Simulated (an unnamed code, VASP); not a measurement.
WS2 in VASP and in the unnamed code

```
CELL_PARAMETERS angstrom
0.00000 5.42260 0.00000
-4.69611 -2.71130 0.00000
0.00000 0.00000 32.46198
ATOMIC_POSITIONS crystal
S 0.50000 0.50000 0.53750
S 0.16667 0.83333 0.53792
S 0.83333 0.16667 0.54362
S 0.50000 0.50000 0.63841
S 0.16667 0.83333 0.63815
S 0.83333 0.16667 0.63774
W 0.83217 0.82766 0.59007
W 0.49548 0.16783 0.59007
W 0.17234 0.50452 0.59007
```

Alike in both runs: task single point; functional PBEsol; dispersion D4; k mesh 9 × 9 × 1; occupations gaussian, width 0.04 eV; no spin polarisation.

|  | VASP | unnamed code |
| --- | --- | --- |
| version | VASP 6.6.1 | unnamed code |
| potentials or method | VASP PAW PBE potentials, release 64 (S, W_sv) | scalar-relativistic, plane waves, PAW |
| plane-wave cutoff (eV) | 400 | 420 |
| valence electrons in the cell | 78 | 78 |

```tsv
	VASP	unnamed code	unnamed code less VASP
gap on the k mesh at the Fermi level (eV)	1.88	1.88	-0.001
least direct gap on the mesh (eV)	2.06	2.05	-0.003
rms of the force components (eV/Å)	0.630	0.633	+0.0023
```

VASP's potentials were made for PBE, not for PBEsol, and the unnamed code warns of the same on its side.

Spin-orbit coupling is off throughout.

How long it took:

|  | VASP | unnamed code |
| --- | --- | --- |
| wall time | not given | 15 s |
| run on | 1 core | 4 threads |
| processor | Intel Xeon 8259CL | Intel Xeon Platinum 8488C (Sapphire Rapids) |
| launch command | `mpirun -np 1 vasp_std > vasp.out` | `dft run input.yaml --threads 4 --pin off --max-ram 12288MiB --backend cpu --events-out ev --progress --plain --runs-dir out` |

Each time is that of a single run on a shared host, so it is rough. A run may also have computed things that aren't shown. The unnamed code was a development build.
